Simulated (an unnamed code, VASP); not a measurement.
CaF2 in VASP and in the unnamed code

```xyz
3
Lattice="3.7496 0.0000 0.0000 0.0000 3.7496 0.0000 0.0000 0.0000 3.0229" Properties=species:S:1:pos:R:3 pbc="T T T"
Ca    0.0000    0.0000    1.5114
F     0.0000    1.8748    0.0000
F     1.8748    0.0000    0.0000
```

Alike in both runs: task single point; functional PBE; dispersion D3(BJ); k mesh 4 × 4 × 6; occupations gaussian, width 0.1 eV; no spin polarisation.

|  | VASP | unnamed code |
| --- | --- | --- |
| version | VASP 6.6.1 | unnamed code |
| potentials or method | VASP PAW PBE potentials, release 64 (Ca_sv, F), cutoff 600 eV | scalar-relativistic, plane waves, PAW |
| valence electrons in the cell | 24 | 24 |

|  | VASP | unnamed code | unnamed code less VASP |
| --- | --- | --- | --- |
| gap on the k mesh at the Fermi level (eV) | 5.15 | 5.16 | +0.009 |
| least direct gap on the mesh (eV) | 5.74 | 5.75 | +0.009 |
| pressure (GPa) | -1.9 | -2.0 | -0.11 |
| traceless stress, the component that is largest in VASP (GPa) | 0.09 | -0.03 | -0.119 |

Run times:

- unnamed code: 2.2 s of wall time on 1 thread (processor not recorded), started by `dft run input.yaml --threads 1 --pin off --max-ram 1331MiB --backend cpu --events-out ev --progress --plain --runs-dir out`.

Each time is that of a single run on a shared host, so it is rough. A time includes anything else that the run computed. The unnamed code was a development build. These times show the scale of the cost.
